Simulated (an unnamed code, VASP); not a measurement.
**RbNa: VASP beside the unnamed code**

```
Rb Na
1.0
     6.32506    0.00000    0.00000
    -3.16253    5.47767    0.00000
     0.00000    0.00000    5.10318
Rb Na
3 3
Direct
  0.50000 0.00000 0.00000
  0.50000 0.50000 0.00000
  0.00000 0.50000 0.00000
  0.00000 0.00000 0.00000
  0.33333 0.66667 0.50000
  0.66667 0.33333 0.50000
```

Alike in both runs: task relaxation of cell and atoms; functional PBE; k mesh 3 × 3 × 4; occupations gaussian, width 0.1 eV; no spin polarisation.

|  | VASP | unnamed code |
| --- | --- | --- |
| version | VASP 6.6.1 | unnamed code |
| potentials or method | VASP PAW PBE potentials, release 64 (Rb_sv, Na_sv) | scalar-relativistic, plane waves, PAW |
| plane-wave cutoff (eV) | 1130 | 420 |
| valence electrons in the cell | 54 | 54 |

VASP gave:

- gap on the k mesh at the Fermi level, each at its own relaxed structure (eV): none
- relaxed volume (Å³/atom): 66.27
- relaxed length of the cell vector where the two differ most in proportion (Å): 8.384

Which values does the unnamed code return?

gap on the k mesh at the Fermi level, each at its own relaxed structure (eV): none; relaxed volume (Å³/atom): 79.18; relaxed length of the cell vector where the two differ most in proportion (Å): 9.040.

A gap of «none» marks a metal or a gap that the smearing closes. One of these differences is far larger than is usual between the two programs; its cause wasn't traced.

The k mesh is coarse, so the values compare programs but aren't converged. Noted on VASP's run: the volume moved by over 15 %.

Cost of the runs:

- unnamed code: 33 s of wall time on 1 thread of an Intel Xeon 6975P-C (Granite Rapids), started by `dft run input.yaml --threads 1 --pin off --max-ram 2560MiB --backend cpu --events-out ev --progress --plain --runs-dir out`.

Each time is that of a single run on a host shared with other jobs, which can slow it. The unnamed code's time covers its whole relaxation, of 13 steps. The unnamed code was a development build. These times show the scale of the cost.
